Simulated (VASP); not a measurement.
# W (I4/mmm) in VASP: notebook

Runs on W. Level: LDA. Tasks: single point.

Everything below comes from runs of VASP 6.6.1. Logs are shortened: lines on timing, memory, paths and dates and some standing lists are left out, and cuts for length are marked.

### 1 The cell of the first run

It takes space group I4/mmm (No. 139, tetragonal). Conventional cell: a = 3.250 Å, b = 3.250 Å, c = 3.206 Å, α = 90.00°, β = 90.00°, γ = 90.00°. Within 3.7 Å of W (site symmetry 4/mmm) lie 14 W at 2.80 to 3.25 Å.

### 2 Single point, LDA (16.93 Å³/atom)

INCAR reads:

```
PREC = Accurate
ENCUT = 520
EDIFF = 1E-6
ISMEAR = 0
SIGMA = 0.15
LREAL = F
LASPH = T
NELM = 80
ALGO = Fast
ISIF = 2
LWAVE = F
LCHARG = F
GGA = CA
NBANDS = 13
```

KPOINTS reads:

```
Automatic mesh
0
Gamma
  22 22 22
```

POSCAR reads:

```
W
1.0
    0.0000000000      2.2982579639      1.6028051040
    2.2982579639      0.0000000000      1.6028051040
    2.2982579639      2.2982579639      0.0000000000
W
1
Direct
    0.0000000000      0.0000000000      0.0000000000
```

Potentials or basis: VASP PAW LDA potentials, release 64 (W_sv).

Started as:

```console
$ cat potpaw_LDA.64/W_sv/POTCAR > POTCAR
$ mpirun -np 1 vasp_std > vasp.out
```

OUTCAR:

```text
PREC = Accurate
   ENCUT = 520
   EDIFF = 1E-6
   ISMEAR = 0
   LREAL = F
   LASPH = T
   NELM = 80
   ISIF = 2
   GGA = CA

 ion  position               nearest neighbor table
   1  0.000  0.000  0.000-

  LATTYP: Found a body centered tetragonal cell.
 ALAT       =     3.2502275824
 C/A-ratio  =     0.9862725384

  Lattice vectors:

 A1 = (   0.0000000000,  -2.2982579639,  -1.6028051040)
 A2 = (   0.0000000000,   2.2982579639,  -1.6028051040)
 A3 = (   2.2982579639,   0.0000000000,   1.6028051040)

Analysis of symmetry for initial positions (statically):
=====================================================================
 Subroutine PRICEL returns:
 Original cell was already a primitive cell.

 Routine SETGRP: Setting up the symmetry group for a
 body centered tetragonal supercell.

 Subroutine GETGRP returns: Found 16 space group operations
 (whereof 16 operations were pure point group operations)
 out of a pool of 16 trial point group operations.

The static configuration has the point symmetry D_4h.

Analysis of symmetry for dynamics (positions and initial velocities):
=====================================================================
 Subroutine PRICEL returns:
 Original cell was already a primitive cell.

 Routine SETGRP: Setting up the symmetry group for a
 body centered tetragonal supercell.

 Subroutine GETGRP returns: Found 16 space group operations
 (whereof 16 operations were pure point group operations)
 out of a pool of 16 trial point group operations.

The dynamic configuration has the point symmetry D_4h.

 Subroutine INISYM returns: Found 16 space group operations
 (whereof 16 operations are pure point group operations),
 and found     1 'primitive' translations

----------------------------------------------------------------------------------------

                                     Primitive cell

  volume of cell :      16.9320

  direct lattice vectors                    reciprocal lattice vectors
     0.000000000  2.298257964  1.602805104    -0.217556083  0.217556083  0.311953087
     2.298257964  0.000000000  1.602805104     0.217556083 -0.217556083  0.311953087
     2.298257964  2.298257964  0.000000000     0.217556083  0.217556083 -0.311953087

  length of vectors
     2.801958934  2.801958934  3.250227582     0.438150690  0.438150690  0.438150690

  position of ions in fractional coordinates (direct lattice)
     0.000000000  0.000000000  0.000000000

  ion indices of the primitive-cell ions
   primitive index   ion index
                 1           1

----------------------------------------------------------------------------------------

 KPOINTS: Automatic mesh

Automatic generation of k-mesh.
 Grid dimensions read from file:
 generate k-points for:   22   22   22

 Generating k-lattice:

  Cartesian coordinates                     Fractional coordinates (reciprocal lattice)
    -0.009888913  0.009888913  0.014179686     0.045454545  0.000000000  0.000000000
     0.009888913 -0.009888913  0.014179686     0.000000000  0.045454545  0.000000000
     0.009888913  0.009888913 -0.014179686    -0.000000000 -0.000000000  0.045454545

  Length of vectors
     0.019915940  0.019915940  0.019915940

  Shift w.r.t. Gamma in fractional coordinates (k-lattice)
     0.000000000  0.000000000  0.000000000

 Subroutine IBZKPT returns following result:
 ===========================================

 Found    834 irreducible k-points:

 Following reciprocal coordinates:
            Coordinates               Weight
  0.000000  0.000000  0.000000      1.000000
  0.045455  0.000000  0.000000      8.000000
  0.090909  0.000000  0.000000      8.000000
  0.136364  0.000000  0.000000      8.000000
  0.181818  0.000000  0.000000      8.000000
  0.227273  0.000000  0.000000      8.000000
[... 16 lines left out ...]
  0.500000  0.045455  0.000000      8.000000
 -0.454545  0.045455  0.000000      8.000000
 [... further k-points ...]
   k-points           NKPTS =    834   k-points in BZ     NKDIM =    834   number of bands    NBANDS=     13
   number of dos      NEDOS =    301   number of ions     NIONS =      1
   total plane-waves  NPLWV =  13824
   dimension x,y,z NGX =    24 NGY =   24 NGZ =   24
   dimension x,y,z NGXF=    48 NGYF=   48 NGZF=   48
   ions per type =               1
   NGX,Y,Z   is equivalent  to a cutoff of  14.24, 14.24, 12.28 a.u.
   NGXF,Y,Z  is equivalent  to a cutoff of  28.48, 28.48, 24.55 a.u.
 SYSTEM =  unknown system
   PREC   = accura    normal or accurate (medium, high low for compatibility)
   ISTART =      0    job   : 0-new  1-cont  2-samecut
   ICHARG =      2    charge: 1-file 2-atom 10-const
   ISPIN  =      1    spin polarized calculation?
   LNONCOLLINEAR =      F non collinear calculations
   LSORBIT =      F    spin-orbit coupling
   LASPH  =      T    aspherical Exc in radial PAW
   ENCUT  =  520.0 eV  38.22 Ry    6.18 a.u.   5.21  5.21  6.04*2*pi/ulx,y,z
   NELM   =     80;   NELMIN=  2; NELMDL= -5     # of ELM steps
   EDIFF  = 0.1E-05   stopping-criterion for ELM
   LREAL  =      F    real-space projection
   EDIFFG = 0.1E-04   stopping-criterion for IOM
   NSW    =      0    number of steps for IOM
   IBRION =     -1    ionic relax: 0-MD 1-quasi-New 2-CG
   NFREE  =      0    steps in history (QN), initial steepest desc. (CG)
   ISIF   =      2    stress and relaxation
   ISYM   =      2    0-nonsym 1-usesym 2-fastsym
   POTIM  = 0.5000    time-step for ionic-motion
   TEBEG  =    0.0;   TEEND  =   0.0 temperature during run
   PSTRESS=    0.0 pullay stress
   NELECT =      14.0000    total number of electrons
   NUPDOWN=      -1.0000    fix difference up-down
   EMIN   =  10.00;   EMAX   =-10.00  energy-range for DOS
   EFERMI =   0.00;   METHOD = LEGACY
   ISMEAR =     0;   SIGMA  =   0.15  broadening in eV -4-tet -1-fermi 0-gaus
   EFERMI_NEDOS =   21; number of points for ismear=-14 and -15
   IALGO  =     68    algorithm
   IMIX   =      4    mixing-type and parameters
     AMIX     =   0.40;   BMIX     =  1.00
     AMIX_MAG =   1.60;   BMIX_MAG =  1.00
  volume/ion in A,a.u.               =      16.93       114.26
  Fermi-wavevector in a.u.,A,eV,Ry     =   1.536555  2.903668 32.123369  2.361001
  Thomas-Fermi vector in A             =   2.643187
   LORBIT       =      0    0 simple, 1 ext, 2 COOP (PROOUT), +10 PAW based schemes
   GGA     = CA    functional components
   LHFCALC =     F    Hartree Fock is set to
   AEXX    =    0.0000 exact exchange contribution
   IVDW    =     0    specifies the selected vdW correction
   LEPSILON=     F    determine dielectric tensor
   LRPA    =     F    only Hartree local field effects (RPA)
 non-spin polarized calculation
 RMM-DIIS sequential band-by-band and
 Gauss-broadening in eV      SIGMA  =   0.15
  energy-cutoff  :      520.00
  volume of cell :       16.93
 maximum number of plane-waves:       474
 NGX is ok and might be reduce to    24

 number of electron      13.9999998 magnetization

 Free energy of the ion-electron system (eV)
  ---------------------------------------------------
  ext. energy  EPLUGINS =         0.00000000
  ---------------------------------------------------
  free energy    TOTEN  =       -13.98595728 eV

  energy without entropy =      -13.97951388  energy(sigma->0) =      -13.98273558

 E-fermi :  10.3625     XC(G=0): -13.4634

 val. band max:       10.3552150424   @ k =   0.1818   0.0455   0.1364
 cond. band min:      10.3641068823   @ k =   0.4545   0.0455   0.0000
 fundamental gap:      0.0088918399
 Fermi energy:        10.3625242318

 k-point     1 :       0.0000    0.0000    0.0000
  band No.  band energies     occupation
      1     -63.4629      2.00000
      2     -27.3606      2.00000
      3     -27.3606      2.00000
      4     -27.3547      2.00000
      5       1.1937      2.00000
      6       9.1090      2.00000
      7       9.2771      2.00000
      8       9.2771      2.00000
      9      12.2858      0.00000
     10      12.5092      0.00000
     11      24.7209      0.00000
     12      24.7209      0.00000
     13      24.9762      0.00000

 k-point     2 :       0.0455    0.0000    0.0000
  band No.  band energies     occupation
      1     -63.4608      2.00000
      2     -27.3808      2.00000
      3     -27.3679      2.00000
      4     -27.3575      2.00000
      5       1.2875      2.00000
      6       9.1001      2.00000
      7       9.2649      2.00000
      8       9.3190      2.00000
      9      12.2603      0.00000
     10      12.4491      0.00000
     11      24.8552      0.00000
     12      24.8807      0.00000
     13      25.1377      0.00000

 k-point     3 :       0.0909    0.0000    0.0000
  band No.  band energies     occupation
      1     -63.4547      2.00000
      2     -27.4467      2.00000
      3     -27.3892      2.00000
      4     -27.3582      2.00000
      5       1.5627      2.00000
      6       8.9674      2.00000
      7       9.2163      2.00000
      8       9.5572      2.00000
      9      12.1208      0.00000
     10      12.3855      0.00000
     11      25.1111      0.00000
     12      25.3505      0.00000
     13      25.6743      0.00000
[... 305 lines left out ...]
 k-point    23 :       0.5000    0.0455    0.0000
  band No.  band energies     occupation
      1     -63.3579      2.00000
      2     -28.4024      2.00000
      3     -27.7195      2.00000
      4     -27.3816      2.00000
      5       4.6211      2.00000
      6       7.1321      2.00000
      7      10.6215      0.01462
      8      12.1387      0.00000
      9      13.6233      0.00000
     10      15.9250      0.00000
     11      20.4076      0.00000
     12      22.0697      0.00000
     13      26.1253      0.00000

 k-point    24 :      -0.4545    0.0455    0.0000
  band No.  band energies     occupation
      1     -63.3601      2.00000
      2     -28.3822      2.00000
      3     -27.7127      2.00000
      4     -27.3811      2.00000
      5       4.6269      2.00000
      6       7.1682      2.00000
      7      10.3732      0.91947
      8      12.1886      0.00000
      9      13.5042      0.00000
     10      15.6682      0.00000
     11      20.7247      0.00000
     12      22.2346      0.00000
     13      26.4883      0.00000

 [... further k-points ...]

------------------------ aborting loop because EDIFF is reached ----------------------------------------

  FORCE on cell =-STRESS in cart. coord.  units (eV):
  Direction    XX          YY          ZZ          XY          YZ          ZX
  --------------------------------------------------------------------------------------
  -------------------------------------------------------------------------------------
  Total       -2.7236925     -2.7236925     -2.3383497      0.0000000      0.0000000      0.0000000
  in kB     -257.7272838   -257.7272838   -221.2645181      0.0000000      0.0000000      0.0000000
  external PRESSURE =    -245.5730286 kB  Pullay stress =       0.0000000 kB

 VOLUME and BASIS-vectors are now :
 -----------------------------------------------------------------------------
  energy-cutoff  :      520.00
  volume of cell :       16.93
      direct lattice vectors                 reciprocal lattice vectors
     0.000000000  2.298257964  1.602805104    -0.217556083  0.217556083  0.311953087
     2.298257964  0.000000000  1.602805104     0.217556083 -0.217556083  0.311953087
     2.298257964  2.298257964  0.000000000     0.217556083  0.217556083 -0.311953087

 POSITION                                       TOTAL-FORCE (eV/Angst)
 -----------------------------------------------------------------------------------
      0.00000      0.00000      0.00000         0.000000     -0.000000     -0.000000
 -----------------------------------------------------------------------------------
    total drift:                               -0.000000      0.000000      0.000000

  FREE ENERGIE OF THE ION-ELECTRON SYSTEM (eV)
  ---------------------------------------------------
  free  energy   TOTEN  =       -13.9859572788 eV

  energy  without entropy=      -13.9795138752  energy(sigma->0) =      -13.98273558
```

Run time: 1.8 min. Hardware: 1 thread of Intel Xeon Platinum 8488C (Sapphire Rapids), shared host; peak memory 0.27 GiB.

What came out:

```
Free energy            : -13.9860 eV
Pressure               : -24.6 GPa
Band gap on the k mesh : zero (bands 7 and 8 overlap by 5.79 eV)
```

Stress tensor (GPa, compression positive):
```
-25.77   0.00   0.00
  0.00 -25.77   0.00
  0.00   0.00 -22.13
```

Levels at points of the mesh, in eV from the Fermi level:
| k point | band 3 | band 4 | band 5 | band 6 | band 7 | band 8 | band 9 | band 10 | band 11 | band 12 |
| --- | --- | --- | --- | --- | --- | --- | --- | --- | --- | --- |
| (0.00, 0.00, 0.00) | -37.72 | -37.72 | -9.17 | -1.25 | -1.09 | -1.09 | 1.92 | 2.15 | 14.36 | 14.36 |
| (0.50, 0.00, 0.00) | -38.07 | -37.73 | -5.83 | -3.32 | 0.68 | 1.96 | 2.84 | 5.58 | 10.09 | 11.38 |
| (0.50, 0.50, 0.00) | -38.48 | -38.44 | -5.35 | -5.31 | 4.67 | 4.67 | 4.73 | 7.73 | 7.73 | 8.10 |
| (0.50, 0.00, 0.50) | -38.06 | -37.72 | -5.83 | -3.15 | 0.57 | 1.76 | 2.71 | 5.55 | 9.98 | 11.46 |

Caveat: the cell stands under tension; spin-orbit coupling is left out, which moves the levels of the heavy elements.

### 3 Single point, LDA (16.93 Å³/atom)

INCAR reads:

```
PREC = Accurate ; ENCUT = 520
EDIFF = 1E-6 ; ISMEAR = 0
SIGMA = 0.15 ; LREAL = False
LASPH = True ; NELM = 100
ALGO = Fast ; ISIF = 2
LWAVE = False ; LCHARG = True
LELF = True ; LVHAR = True
NBANDS = 13
```

KPOINTS reads:

```
regular mesh
0
Gamma
  22 22 22
```

POSCAR reads:

```
W
1.0
    0.0000000000      2.2590971723      1.6588550537
    2.2590971723      0.0000000000      1.6588550537
    2.2590971723      2.2590971723      0.0000000000
W
1
Direct
    0.0000000000      0.0000000000      0.0000000000
```

Potentials or basis: VASP PAW LDA potentials, release 64 (W_sv).

Started as:

```console
$ cat potpaw_LDA.64/W_sv/POTCAR > POTCAR
$ mpirun -np 1 vasp_std > vasp.out
```

It took 1.9 min on 1 thread of Intel Xeon Platinum 8488C (Sapphire Rapids), shared host; peak memory 0.27 GiB.

Results (log left out):

```yaml
Free_energy: -13.9749 eV
Pressure: -24.4 GPa
Band_gap_on_the_k_mesh: zero (bands 7 and 8 overlap by 5.53 eV)
```

Stress tensor (GPa, compression positive):
```
-21.25   0.00   0.00
  0.00 -21.25   0.00
  0.00   0.00 -30.78
```

Levels at points of the mesh, in eV from the Fermi level:
| k point | band 4 | band 5 | band 6 | band 7 | band 8 | band 9 | band 10 | band 11 |
| --- | --- | --- | --- | --- | --- | --- | --- | --- |
| (0.00, 0.00, 0.00) | -37.72 | -9.17 | -1.28 | -1.28 | -0.83 | 1.73 | 2.31 | 14.01 |
| (0.50, 0.00, 0.00) | -37.72 | -5.84 | -3.10 | 0.56 | 1.61 | 2.79 | 5.52 | 9.96 |
| (0.50, 0.50, 0.00) | -38.43 | -5.38 | -5.28 | 4.59 | 4.75 | 4.75 | 7.19 | 8.19 |
| (0.50, 0.00, 0.50) | -37.74 | -5.81 | -3.56 | 0.83 | 2.30 | 3.00 | 5.64 | 10.24 |

Caveat: the stress differs along the axes, from -31 to -21 GPa; spin-orbit coupling is left out, which moves the levels of the heavy elements.

### 4 Single point, LDA (15.93 Å³/atom)

This run uses another cell than the first one, of 15.93 Å³/atom.

INCAR reads:

```
SYSTEM = W
PREC     = Accurate       ! precision mode
ENCUT    = 520            ! plane-wave cutoff, eV
EDIFF    = 1E-7           ! SCF threshold, eV
ISMEAR   = 0              ! smearing method
SIGMA    = 0.15           ! smearing width, eV
LREAL    = .FALSE.        ! projectors in reciprocal space
LASPH    = .TRUE.         ! aspherical terms in the spheres
NELM     = 80             ! most SCF steps
ALGO     = Fast           ! electronic algorithm
ISIF     = 2              ! what is computed and relaxed
LWAVE    = .FALSE.        ! write WAVECAR
LCHARG   = .FALSE.        ! write CHGCAR
GGA      = CA             ! functional
NBANDS   = 13             ! bands
```

KPOINTS reads:

```
Automatic mesh
0
G
  22 22 22
  0 0 0
```

POSCAR reads:

```
W
1.0
    0.0000000000      2.2135788475      1.6254309477
    2.2135788475      0.0000000000      1.6254309477
    2.2135788475      2.2135788475      0.0000000000
W
1
Direct
    0.0000000000      0.0000000000      0.0000000000
```

Started as:

```console
$ cat potpaw_LDA.64/W_sv/POTCAR > POTCAR
$ mpirun -np 1 vasp_std > vasp.out
```

It took 1.7 min on 1 thread of Intel Xeon Platinum 8488C (Sapphire Rapids), shared host; peak memory 0.26 GiB.

The run converged. Its results:

| Item | Value |
| --- | --- |
| Free energy | -14.0799 eV |
| Pressure | -8.4 GPa |
| Band gap on the k mesh | zero (bands 7 and 8 overlap by 6.03 eV) |

Stress tensor (GPa, compression positive):
```
 -4.79   0.00   0.00
  0.00  -4.79   0.00
  0.00   0.00 -15.76
```

Levels at points of the mesh, in eV from the Fermi level:
```
           k point  band 4  band 5  band 6  band 7  band 8  band 9  band 10  band 11
(0.00, 0.00, 0.00)  -37.57   -9.52   -1.40   -1.40   -0.92    1.83     2.48    14.11
(0.50, 0.00, 0.00)  -37.57   -6.23   -3.38    0.72    1.75    3.03     6.03    10.90
(0.50, 0.50, 0.00)  -38.43   -5.87   -5.76    5.00    5.17    5.17     7.64     8.65
(0.50, 0.00, 0.50)  -37.60   -6.22   -3.88    1.02    2.51    3.26     6.16    11.20
```

Caveat: the stress differs along the axes, from -16 to -5 GPa; spin-orbit coupling is left out, which moves the levels of the heavy elements.

[end of part 1 of 2]
